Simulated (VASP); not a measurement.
# SiH24C40 in VASP: further runs

SiH24C40 is run at these levels: LDA; tasks: single point.

Everything below comes from runs of VASP 6.6.1. Logs are shortened: lines on timing, memory, paths and dates and some standing lists are left out, and cuts for length are marked.

## (1) The cell of the first run

The cell holds a slab with vacuum, 65 atoms: a = 5.049 Å, b = 10.097 Å, c = 18.196 Å, α = 90.00°, β = 90.00°, γ = 90.00°.

## (2) Single point, LDA

INCAR reads:

```
SYSTEM = SiH24C40
  ALGO = Normal
  EDIFF = 1E-6
  ENCUT = 520
  GGA = CA
  GGA_COMPAT = .False.
  ISIF = 2
  ISMEAR = -1
  LASPH = .True.
  LCHARG = .False.
  LREAL = Auto
  LWAVE = .False.
  NBANDS = 132
  NELM = 120
  NELMDL = -8
  PREC = Accurate
  SIGMA = 0.02
```

KPOINTS reads:

```
k-points
0
Gamma
  2 1 1
  0 0 0
```

POSCAR reads:

```
SiH24C40
1.0
    5.0487420000      0.0000000000      0.0000000000
    0.0000000000     10.0974850000      0.0000000000
    0.0000000000      0.0000000000     18.1955610000
H C Si
24 40 1
Direct
    0.4277868000      0.0000000000      0.0549585000
    0.0722132000      0.0000000000      0.0549585000
    0.9277868000      0.0000000000      0.0549585000
    0.5722132000      0.0000000000      0.0549585000
    0.4277868000      0.2500000000      0.0549585000
    0.0722132000      0.2500000000      0.0549585000
    0.9277868000      0.2500000000      0.0549585000
    0.5722132000      0.2500000000      0.0549585000
    0.4277868000      0.5000000000      0.0549585000
    0.0722132000      0.5000000000      0.0549585000
    0.9277868000      0.5000000000      0.0549585000
    0.5722132000      0.5000000000      0.0549585000
    0.4277868000      0.7500000000      0.0549585000
    0.0722132000      0.7500000000      0.0549585000
    0.9277868000      0.7500000000      0.0549585000
    0.5722132000      0.7500000000      0.0549585000
    0.2523348236      0.2519025532      0.3353195533
    0.7471359987      0.2518590276      0.3353112943
    0.2504839538      0.5013822671      0.3358357281
    0.7494748800      0.5013346267      0.3358351755
    0.2471786185      0.7453365741      0.3363094963
    0.7529579277      0.7452243992      0.3363028681
    0.4987398676      1.0975808760      0.4232423988
    0.4986978786      0.8656620268      0.3914727909
    0.2500000000      0.0000000000      0.0898406000
    0.7500000000      0.0000000000      0.0898406000
    0.2500000000      0.2500000000      0.0898406000
    0.7500000000      0.2500000000      0.0898406000
    0.2500000000      0.5000000000      0.0898406000
    0.7500000000      0.5000000000      0.0898406000
    0.2500000000      0.7500000000      0.0898406000
    0.7500000000      0.7500000000      0.0898406000
    0.2500000000      0.1250000000      0.1388910000
    0.7500000000      0.1250000000      0.1388910000
    0.2500000000      0.3750000000      0.1388910000
    0.7500000000      0.3750000000      0.1388910000
    0.2500000000      0.6250000000      0.1388910000
    0.7500000000      0.6250000000      0.1388910000
    0.2500000000      0.8750000000      0.1388910000
    0.7500000000      0.8750000000      0.1388910000
   -0.0000125802      0.1234275485      0.1850087355
    0.4999060809      0.1266877489      0.1820652072
    0.0000093601      0.3746077533      0.1908193924
    0.4999840627      0.3756071019      0.1905891124
    0.0000044520      0.6244844862      0.1832945124
    0.5000011622      0.6252738844      0.1834124459
    0.0000022125      0.8742024164      0.1923254961
    0.4999822381      0.8755378971      0.1902447999
   -0.0002218287      0.0066276992      0.2410899098
    0.4998239933      0.0112182529      0.2323691348
   -0.0001097926      0.2408797688      0.2363951460
    0.4998660949      0.2427860346      0.2354464047
    0.0000007224      0.5078572799      0.2360931426
    0.4999870245      0.5085231815      0.2360280220
    0.0000049226      0.7401521921      0.2363303426
    0.5000098885      0.7414905621      0.2366741080
    0.2586358203      0.0453214980      0.2823162428
    0.7408556199      0.0453131744      0.2823221211
    0.2516912215      0.2072200749      0.2798452415
    0.7479651735      0.2072092875      0.2798332790
    0.2500504587      0.5439951447      0.2799346854
    0.7499303890      0.5439597054      0.2799307966
    0.2493338643      0.7040449720      0.2802780046
    0.7506928853      0.7040010693      0.2802605130
    0.4997173443      1.0023973085      0.3596385668
```

Potentials or basis: VASP PAW LDA potentials, release 64 (H, C, Si).

Command:

```
$ cat potpaw_LDA.64/H/POTCAR potpaw_LDA.64/C/POTCAR potpaw_LDA.64/Si/POTCAR > POTCAR
$ mpirun -np 1 vasp_std > vasp.out
```

OUTCAR:

```text
SYSTEM = SiH24C40
   EDIFF = 1E-6
   ENCUT = 520
   GGA = CA
   ISIF = 2
   ISMEAR = -1
   LASPH = .True.
   LREAL = Auto
   NELM = 120
   NELMDL = -8
   PREC = Accurate

 ion  position               nearest neighbor table
   1  0.428  0.000  0.055-   4 0.73  25 1.10
   2  0.072  0.000  0.055-   3 0.73  25 1.10
   3  0.928  0.000  0.055-   2 0.73  26 1.10
   4  0.572  0.000  0.055-   1 0.73  26 1.10
   5  0.428  0.250  0.055-   8 0.73  27 1.10
   6  0.072  0.250  0.055-   7 0.73  27 1.10
[... 8 lines left out ...]
  15  0.928  0.750  0.055-  14 0.73  32 1.10
  16  0.572  0.750  0.055-  13 0.73  32 1.10
  17  0.252  0.252  0.335-  59 1.11
[... 30 lines left out ...]
  48  0.500  0.876  0.190-  50 1.57  39 1.57  40 1.57  56 1.60
  49  1.000  0.007  0.241-  57 1.56  58 1.56  41 1.56  47 1.60
  50  0.500  0.011  0.232-  42 1.48  58 1.56  57 1.56  48 1.57  65 2.32
  51  1.000  0.241  0.236-  41 1.51  59 1.54  60 1.54  43 1.58
  52  0.500  0.243  0.235-  42 1.52  60 1.53  59 1.53  44 1.57
  53  0.000  0.508  0.236-  45 1.52  62 1.54  61 1.54  43 1.58
  54  0.500  0.509  0.236-  46 1.52  62 1.54  61 1.54  44 1.58
  55  0.000  0.740  0.236-  45 1.52  64 1.54  63 1.54  47 1.57
  56  0.500  0.741  0.237-  46 1.52  64 1.54  63 1.54  48 1.60
  57  0.259  0.045  0.282-  49 1.56  50 1.56  59 1.64  65 1.91
  58  0.741  0.045  0.282-  49 1.56  50 1.56  60 1.64  65 1.91
  59  0.252  0.207  0.280-  17 1.11  52 1.53  51 1.54  57 1.64
  60  0.748  0.207  0.280-  18 1.11  52 1.53  51 1.54  58 1.64
  61  0.250  0.544  0.280-  19 1.10  54 1.54  53 1.54  63 1.62
  62  0.750  0.544  0.280-  20 1.10  54 1.54  53 1.54  64 1.62
  63  0.249  0.704  0.280-  21 1.10  55 1.54  56 1.54  61 1.62
  64  0.751  0.704  0.280-  22 1.10  55 1.54  56 1.54  62 1.62
  65  0.500  0.002  0.360-  24 1.50  23 1.50  57 1.91  58 1.91  50 2.32

  LATTYP: Found a simple orthorhombic cell.
 ALAT       =     5.0487420000
 B/A-ratio  =     2.0000001981
 C/A-ratio  =     3.6039791695

  Lattice vectors:

 A1 = (   5.0487420000,   0.0000000000,   0.0000000000)
 A2 = (   0.0000000000,  10.0974850000,   0.0000000000)
 A3 = (   0.0000000000,   0.0000000000,  18.1955610000)

Analysis of symmetry for initial positions (statically):
=====================================================================
 Subroutine PRICEL returns:
 Original cell was already a primitive cell.

 Routine SETGRP: Setting up the symmetry group for a
 simple orthorhombic supercell.

 Subroutine GETGRP returns: Found  1 space group operations
 (whereof  1 operations were pure point group operations)
 out of a pool of  8 trial point group operations.

The static configuration has the point symmetry C_1 .

Analysis of symmetry for dynamics (positions and initial velocities):
=====================================================================
 Subroutine PRICEL returns:
 Original cell was already a primitive cell.

 Routine SETGRP: Setting up the symmetry group for a
 simple orthorhombic supercell.

 Subroutine GETGRP returns: Found  1 space group operations
 (whereof  1 operations were pure point group operations)
 out of a pool of  8 trial point group operations.

The dynamic configuration has the point symmetry C_1 .

 Subroutine INISYM returns: Found  1 space group operations
 (whereof  1 operations are pure point group operations),
 and found     1 'primitive' translations

----------------------------------------------------------------------------------------

                                     Primitive cell

  volume of cell :     927.6024

  direct lattice vectors                    reciprocal lattice vectors
     5.048742000  0.000000000  0.000000000     0.198069143  0.000000000  0.000000000
     0.000000000 10.097485000  0.000000000     0.000000000  0.099034562  0.000000000
     0.000000000  0.000000000 18.195561000     0.000000000  0.000000000  0.054958459

  length of vectors
     5.048742000 10.097485000 18.195561000     0.198069143  0.099034562  0.054958459
[... 148 lines left out ...]
     0.000000000  0.099034562  0.000000000     0.000000000  1.000000000  0.000000000
     0.000000000  0.000000000  0.054958459     0.000000000  0.000000000  1.000000000

  Length of vectors
     0.099034571  0.099034562  0.054958459

  Shift w.r.t. Gamma in fractional coordinates (k-lattice)
     0.000000000  0.000000000  0.000000000

 Subroutine IBZKPT returns following result:
 ===========================================

 Found      2 irreducible k-points:

 Following reciprocal coordinates:
            Coordinates               Weight
  0.000000  0.000000  0.000000      1.000000
  0.500000  0.000000  0.000000      1.000000
   k-points           NKPTS =      2   k-points in BZ     NKDIM =      2   number of bands    NBANDS=    132
   number of dos      NEDOS =    301   number of ions     NIONS =     65
   total plane-waves  NPLWV = 448000
   dimension x,y,z NGX =    40 NGY =   80 NGZ =  140
   dimension x,y,z NGXF=    80 NGYF=  160 NGZF=  280
   ions per type =              24  40   1
   NGX,Y,Z   is equivalent  to a cutoff of  13.17, 13.17, 12.79 a.u.
   NGXF,Y,Z  is equivalent  to a cutoff of  26.34, 26.34, 25.58 a.u.
 SYSTEM =  SiH24C40
   PREC   = accura    normal or accurate (medium, high low for compatibility)
   ISTART =      0    job   : 0-new  1-cont  2-samecut
   ICHARG =      2    charge: 1-file 2-atom 10-const
   ISPIN  =      1    spin polarized calculation?
   LNONCOLLINEAR =      F non collinear calculations
   LSORBIT =      F    spin-orbit coupling
   LASPH  =      T    aspherical Exc in radial PAW
   ENCUT  =  520.0 eV  38.22 Ry    6.18 a.u.   9.39 18.77 33.83*2*pi/ulx,y,z
   NELM   =    120;   NELMIN=  2; NELMDL= -8     # of ELM steps
   EDIFF  = 0.1E-05   stopping-criterion for ELM
   LREAL  =      T    real-space projection
   EDIFFG = 0.1E-04   stopping-criterion for IOM
   NSW    =      0    number of steps for IOM
   IBRION =     -1    ionic relax: 0-MD 1-quasi-New 2-CG
   NFREE  =      0    steps in history (QN), initial steepest desc. (CG)
   ISIF   =      2    stress and relaxation
   ISYM   =      2    0-nonsym 1-usesym 2-fastsym
   POTIM  = 0.5000    time-step for ionic-motion
   TEBEG  =    0.0;   TEEND  =   0.0 temperature during run
   PSTRESS=    0.0 pullay stress
   NELECT =     188.0000    total number of electrons
   NUPDOWN=      -1.0000    fix difference up-down
   EMIN   =  10.00;   EMAX   =-10.00  energy-range for DOS
   EFERMI =   0.00;   METHOD = LEGACY
   ISMEAR =    -1;   SIGMA  =   0.02  broadening in eV -4-tet -1-fermi 0-gaus
   EFERMI_NEDOS =   21; number of points for ismear=-14 and -15
   IALGO  =     38    algorithm
   IMIX   =      4    mixing-type and parameters
     AMIX     =   0.40;   BMIX     =  1.00
     AMIX_MAG =   1.60;   BMIX_MAG =  1.00
  volume/ion in A,a.u.               =      14.27        96.30
  Fermi-wavevector in a.u.,A,eV,Ry     =   0.961627  1.817212 12.581678  0.924727
  Thomas-Fermi vector in A             =   2.091016
   LORBIT       =      0    0 simple, 1 ext, 2 COOP (PROOUT), +10 PAW based schemes
   GGA     = CA    functional components
   LHFCALC =     F    Hartree Fock is set to
   AEXX    =    0.0000 exact exchange contribution
   IVDW    =     0    specifies the selected vdW correction
   LEPSILON=     F    determine dielectric tensor
   LRPA    =     F    only Hartree local field effects (RPA)
 non-spin polarized calculation
  energy-cutoff  :      520.00
  volume of cell :      927.60
 maximum number of plane-waves:     24997
 NGX is ok and might be reduce to    40

 number of electron     188.0000017 magnetization

 Free energy of the ion-electron system (eV)
  ---------------------------------------------------
  ext. energy  EPLUGINS =         0.00000000
  ---------------------------------------------------
  free energy    TOTEN  =      -465.63453896 eV

  energy without entropy =     -465.63453896  energy(sigma->0) =     -465.63453896

 E-fermi :   1.2131     XC(G=0):  -5.1722

 val. band max:        0.6983120157   @ k =   0.0000   0.0000   0.0000
 cond. band min:       2.8288053144   @ k =   0.0000   0.0000   0.0000
 fundamental gap:      2.1304932987
 Fermi energy:         1.2130833730

 k-point     1 :       0.0000    0.0000    0.0000
  band No.  band energies     occupation
      1     -20.4450      2.00000
      2     -19.8708      2.00000
      3     -18.5972      2.00000
      4     -18.1594      2.00000
      5     -17.4165      2.00000
      6     -16.2703      2.00000
[... 98 lines left out ...]
    105       4.5791      0.00000
    106       4.6556      0.00000

 k-point     2 :       0.5000    0.0000    0.0000
  band No.  band energies     occupation
      1     -19.3888      2.00000
      2     -19.2375      2.00000
      3     -18.8061      2.00000
      4     -18.6524      2.00000
      5     -17.5140      2.00000
      6     -17.4122      2.00000
[... 98 lines left out ...]
    105       4.8210      0.00000
    106       4.8339      0.00000
 [bands above 106 left out]

------------------------ aborting loop because EDIFF is reached ----------------------------------------

  FORCE on cell =-STRESS in cart. coord.  units (eV):
  Direction    XX          YY          ZZ          XY          YZ          ZX
  --------------------------------------------------------------------------------------
  -------------------------------------------------------------------------------------
  Total      125.8127785    -30.1226720    -10.5859568     -0.0119101     -0.0318841      0.1063191
  in kB      217.3068874    -52.0286108    -18.2843217     -0.0205713     -0.0550710      0.1836369
  external PRESSURE =      48.9979850 kB  Pullay stress =       0.0000000 kB

 VOLUME and BASIS-vectors are now :
 -----------------------------------------------------------------------------
  energy-cutoff  :      520.00
  volume of cell :      927.60
      direct lattice vectors                 reciprocal lattice vectors
     5.048742000  0.000000000  0.000000000     0.198069143  0.000000000  0.000000000
     0.000000000 10.097485000  0.000000000     0.000000000  0.099034562  0.000000000
     0.000000000  0.000000000 18.195561000     0.000000000  0.000000000  0.054958459

 POSITION                                       TOTAL-FORCE (eV/Angst)
 -----------------------------------------------------------------------------------
      2.15979      0.00000      1.00000        -9.039713     -0.051883      0.079229
      0.36459      0.00000      1.00000         9.045297     -0.038421      0.083412
      4.68416      0.00000      1.00000        -9.045362     -0.038235      0.083312
      2.88896      0.00000      1.00000         9.040034     -0.052075      0.079013
      2.15979      2.52437      1.00000        -9.044864      0.004974      0.104415
      0.36459      2.52437      1.00000         9.042826      0.077032      0.058112
[... 57 lines left out ...]
      3.79005      7.10864      5.09950        -0.004108      0.006788      0.024279
      2.52294      0.02421      6.54383        -0.019465     -0.019085      0.019470
 -----------------------------------------------------------------------------------
    total drift:                                0.001287     -0.000179      0.028050

  FREE ENERGIE OF THE ION-ELECTRON SYSTEM (eV)
  ---------------------------------------------------
  free  energy   TOTEN  =      -465.6345389582 eV

  energy  without entropy=     -465.6345389582  energy(sigma->0) =     -465.63453896
```

It took 15 min on 1 thread of Oxide Virtual Turin-like, shared host; peak memory 0.7 GiB.

Results:

| Item | Value |
| --- | --- |
| Free energy | -465.6345 eV |
| Largest force | 9.048 eV/Å |
| Band gap on the k mesh | 2.13 eV |

Forces in eV/Å, atoms in the order of the input:
```
H   -9.040 -0.052  0.079
H    9.045 -0.038  0.083
H   -9.045 -0.038  0.083
H    9.040 -0.052  0.079
H   -9.045  0.005  0.104
H    9.043  0.077  0.058
H   -9.043  0.077  0.058
H    9.045  0.005  0.104
H   -9.048 -0.054  0.082
H    9.044 -0.036  0.081
H   -9.044 -0.036  0.082
H    9.048 -0.054  0.082
H   -9.042  0.059  0.090
H    9.043  0.042  0.074
H   -9.043  0.042  0.074
H    9.042  0.058  0.090
H    0.002  0.019  0.042
H    0.004  0.022  0.043
H    0.001 -0.020  0.047
H    0.000 -0.018  0.044
H   -0.001  0.018  0.047
H   -0.002  0.023  0.050
H    0.009  0.018  0.009
H    0.010 -0.007  0.008
C   -0.079 -0.141  1.393
C    0.078 -0.140  1.393
C   -0.231  0.151  1.355
C    0.229  0.150  1.355
C   -0.004 -0.138  1.330
C    0.003 -0.138  1.331
C   -0.083  0.136  1.387
C    0.081  0.136  1.387
C   -0.376 -0.054 -3.346
C    0.359 -0.052 -3.342
C   -0.019  0.016  0.045
C    0.018  0.017  0.046
C    0.013 -0.005 -3.412
C   -0.012 -0.004 -3.411
C   -0.109  0.040  0.293
C    0.107  0.040  0.292
C   -0.016 -0.010 -0.021
C    0.014  0.008 -0.032
C   -0.006 -0.006  0.010
C   -0.003 -0.003  0.009
C    0.001  0.005 -0.012
C   -0.001  0.001 -0.023
C   -0.010  0.010  0.010
C   -0.001 -0.006  0.023
C    0.015 -0.028  0.012
C   -0.001 -0.036  0.003
C    0.000  0.041  0.008
C    0.002  0.045  0.002
C    0.000 -0.040  0.014
C    0.000 -0.046  0.013
C    0.002  0.038  0.008
C   -0.001  0.045  0.001
C   -0.017 -0.028  0.055
C    0.039 -0.028  0.055
C   -0.003 -0.004  0.027
C    0.007  0.000  0.029
C    0.000 -0.011  0.029
C    0.002 -0.009  0.028
C    0.003  0.000  0.014
C   -0.004  0.007  0.024
Si  -0.019 -0.019  0.019
```

Levels at points of the mesh, in eV from the valence-band top:
```
           k point  band 92  band 93  band 94  band 95  band 96  band 97
(0.00, 0.00, 0.00)    -0.21    -0.04     0.00     2.13     2.46     2.91
(0.50, 0.00, 0.00)    -2.25    -2.17    -1.93     2.21     3.21     3.38
```

Caveat: the k points lie up to 0.62 Å⁻¹ apart; there is no dipole correction, which matters where the two faces differ.

(Continued in part 2 of 2.)
